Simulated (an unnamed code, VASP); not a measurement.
TiAl: VASP beside the unnamed code

Contents of POSCAR:

```
TiAl
1.0
    2.6994531804      0.0000000000      0.0000000000
   -1.3497265902      2.3377950306      0.0000000000
    0.0000000000      0.0000000000      5.2327635980
Ti Al
1 1
Direct
    0.0000000000      0.0000000000      0.0000000000
    0.3333333333      0.6666666667      0.5000000000
```

The input INCAR.step1:

```
PREC = Accurate ; ENCUT = 520
ISMEAR = 0 ; SIGMA = 0.15
LREAL = F ; LASPH = T
NELM = 60 ; NBANDS = 14
GGA = PE ; ALGO = Normal
EDIFF = 1E-4 ; LWAVE = T
LCHARG = F
```

File INCAR.step2:

```
PREC = Accurate ; ENCUT = 520
EDIFF = 1E-6 ; ISMEAR = 0
SIGMA = 0.15 ; LREAL = F
LASPH = T ; NELM = 60
ALGO = Normal ; ISIF = 2
LWAVE = F ; LCHARG = T
METAGGA = R2SCAN ; LMIXTAU = T
LELF = T ; LVHAR = T
NBANDS = 14 ; ISTART = 1
```

Contents of KPOINTS:

```
regular mesh
0
Gamma
  24 24 14
```

Input for the unnamed code:

```yaml
crystal:
  lattice:
    - [2.6994531804, 0.0, 0.0]
    - [-1.3497265902, 2.3377950306, 0.0]
    - [0.0, 0.0, 5.232763598]
  atoms:
    - { symbol: Ti, position: [0.0, 0.0, 0.0] }
    - { symbol: Al, position: [0.3333333333, 0.6666666667, 0.5] }
basis:
  ecutwfc: 500
kpoints:
  mp_grid: { grid: [24, 24, 14] }
hamiltonian:
  xc: r2scan
scf:
  occupations: { method: gaussian, width: 0.15 }
output:
  forces: true
  stress: true
  eigenvalues: true
```

Alike in both runs: task single point; functional r2SCAN; k mesh 24 × 24 × 14; occupations gaussian, width 0.15 eV; no spin polarisation.

|  | VASP | unnamed code |
| --- | --- | --- |
| version | VASP 6.6.1 | unnamed code |
| potentials or method | VASP PAW PBE potentials, release 64 (Ti_sv, Al) | scalar-relativistic, plane waves, PAW |
| plane-wave cutoff (eV) | 520 | 500 |
| valence electrons in the cell | 15 | 15 |

|  | VASP | unnamed code | unnamed code less VASP |
| --- | --- | --- | --- |
| gap on the k mesh at the Fermi level (eV) | none | none | - |
| pressure (GPa) | 1.5 | 1.4 | -0.08 |
| traceless stress, the component that is largest in VASP (GPa) | -22.80 | -22.76 | +0.045 |

VASP's potentials were made for PBE, not for r2SCAN. A gap of «none» marks a metal or a gap that the smearing closes. With one functional, cell and mesh, what is left measures potentials, basis and numerics.

Cost of the runs:

- unnamed code: 72 s of wall time on 1 thread of an Intel Xeon at 2.5 GHz (Skylake/Cascade Lake), started by `dft run input.yaml --threads 1 --pin off --max-ram 2560MiB --backend cpu --events-out ev --progress --plain --runs-dir out`.

Each run was timed once on a shared host, so it is rough. A run may also have computed things that aren't shown. The unnamed code was a development build. These times show the scale of the cost.
